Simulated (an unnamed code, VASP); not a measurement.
BaCaTe2: VASP beside the unnamed code

```
Ca Ba Te
1.0
     2.32541    1.34258    7.62028
    -2.32541    1.34258    7.62028
     0.00000   -2.68516    7.62028
Ca Ba Te
1 1 2
Cartesian
  2.3254 1.3426 7.6203
  0.0000 0.0000 11.4304
  0.0000 0.0000 5.9092
  0.0000 0.0000 16.9517
```

Alike in both runs: task single point; functional r2SCAN; k mesh 6 × 6 × 6; no spin polarisation.

```csv
,VASP,unnamed code
version,VASP 6.6.1,unnamed code
potentials or method,"VASP PAW PBE potentials, release 64 (Ca_sv, Ba_sv, Te)","plane waves, PAW"
plane-wave cutoff (eV),520,500
occupations,"gaussian, width 0.01 eV",fixed
valence electrons in the cell,32,52
```

|  | VASP | unnamed code | unnamed code less VASP |
| --- | --- | --- | --- |
| gap on the k mesh at the Fermi level (eV) | 1.64 | 1.70 | +0.062 |
| pressure (GPa) | 2.8 | 2.5 | -0.36 |
| traceless stress, the component that is largest in VASP (GPa) | 0.07 | 0.06 | -0.009 |
| rms of the force components (eV/Å) | 0.035 | 0.017 | -0.0181 |

VASP's potentials were made for PBE, not for r2SCAN. Atom by atom the forces differ by 0.018 eV/Å (rms over components). VASP's potentials hold 32 valence electrons a cell and the unnamed code's 52, so a difference there can come from the potentials and not from the codes.

Spin-orbit coupling is off throughout.

How long it took:

|  | VASP | unnamed code |
| --- | --- | --- |
| wall time | not given | 18 s |
| run on | 1 core | 2 threads |
| processor | Intel Xeon 6975P-C (Granite Rapids) | Arm Neoverse N1 |
| launch command | `mpirun -np 1 vasp_std > vasp.out` | `dft run input.yaml --threads 2 --pin off --max-ram 2764MiB --backend cpu --events-out ev --progress --plain --runs-dir out` |

Each time is that of a single run on a host shared with other jobs, which can slow it. A time includes anything else that the run computed. The unnamed code was a development build. These times show the scale of the cost.
